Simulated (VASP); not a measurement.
Crystal: Ti2SnTe3.

```
Ti Sn Te
1.0
     5.26053    0.00000    0.00000
    -2.63027    4.55576    0.00000
     0.00000    0.00000    6.33688
Ti Sn Te
2 1 3
Direct
  0.00000 0.00000 0.20518
  0.00000 0.00000 0.79482
  0.33333 0.66667 0.00000
  0.33333 0.66667 0.50000
  0.66667 0.33333 0.00000
  0.66667 0.33333 0.50000
```

The cell was generated, and may not be a known phase.

* Program: VASP 6.6.1
* Task: relaxation of cell and atoms
* Functional: PBE
* Potentials or basis: VASP PAW PBE potentials, release 64 (Ti_sv, Sn_d, Te)
* Cutoff: 600 eV
* k mesh: 12 × 12 × 6
* Occupations: gaussian, width 0.1 eV
* Spin: no spin polarisation

At the start: pressure -0.1 GPa; volume 25.31 Å³/atom.

Task: Where does the relaxation end?

Result: Over 9 steps the energy falls by 13.8 meV/atom and the volume is 25.15 Å³/atom (-0.6 %); space group P-6m2 (No. 187, to 0.1 Å) before and after.

Step by step:
```tsv
step	energy change (eV)	largest force (eV/Å)	pressure (GPa)	volume (Å³)
1	0.0000	0.0034	-0.07	151.87
2	-0.0706	0.1874	0.26	151.56
3	-0.0722	0.2170	0.33	151.51
4	-0.0722	0.2222	0.34	151.50
5	-0.0763	0.1291	-0.22	152.69
6	-0.0764	0.1130	-0.32	152.91
7	-0.0796	0.0788	-0.24	152.30
8	-0.0826	0.0138	0.04	151.01
9	-0.0826	0.0095	0.04	150.91
```

Final structure:
```xyz
6
Lattice="5.3323 0.0000 0.0000 -2.6662 4.6179 0.0000 0.0000 0.0000 6.1286" Properties=species:S:1:pos:R:3 pbc="T T T"
Ti    0.0000    0.0000    1.3070
Ti    0.0000    0.0000    4.8216
Sn    0.0000    3.0786    0.0000
Te    0.0000    3.0786    3.0643
Te    2.6662    1.5393    6.1286
Te    2.6662    1.5393    3.0643
```

Run time: the PBE cell relaxation behind this (6 atoms in its input) needed 1.7 h (wall time) on one MPI rank of Intel Xeon 8259CL. Command: `mpirun -np 1 vasp_std > vasp.out`. The host was shared with other jobs.
